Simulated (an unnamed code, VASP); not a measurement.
One calculation of MgSe, two programs

```
CELL_PARAMETERS angstrom
4.25540 0.00000 0.00000
-2.12770 3.68528 0.00000
0.00000 0.00000 6.86547
ATOMIC_POSITIONS crystal
Mg 0.66667 0.33333 0.49812
Mg 0.33333 0.66667 0.99812
Se 0.66667 0.33333 0.87688
Se 0.33333 0.66667 0.37688
```

Alike in both runs: functional PBE; k mesh 7 × 7 × 4; occupations fermi-dirac, width 0.02 eV; no spin polarisation.

The unnamed code relaxed the structure, and its values are those at the end. VASP's run is a single point on that final structure, the one shown.

|  | VASP | unnamed code |
| --- | --- | --- |
| version | VASP 6.6.1 | unnamed code |
| potentials or method | VASP PAW PBE potentials, release 64 (Mg, Se) | PAW with the unnamed code's default frozen-core files, scalar-relativistic |
| plane-wave cutoff (eV) | 600 | 420 |
| valence electrons in the cell | 16 | 52 |

VASP gave:

```
gap on the k mesh at the Fermi level (eV) : 2.55
pressure (GPa)                            : 0.0
```

Q: Which values does the unnamed code return?

A: gap on the k mesh at the Fermi level (eV): 2.56; pressure (GPa): 0.0.

The functional is the same, so the differences come from potentials, cutoffs and numerics. VASP's potentials hold 16 valence electrons a cell and the unnamed code's 52, so a difference there can come from the potentials and not from the codes.

Cost of the runs:

- unnamed code: 5.1 s of wall time on 1 thread of an AMD EPYC 9R05 (Zen 5), started by `dft run input.yaml --threads 1 --pin off --max-ram 3072MiB --backend cpu --events-out ev --progress --plain --runs-dir out`.

Each time is that of a single run on a host shared with other jobs, which can slow it. The unnamed code's time covers its whole relaxation, of 3 steps. The unnamed code was a development build. These times show the scale of the cost.
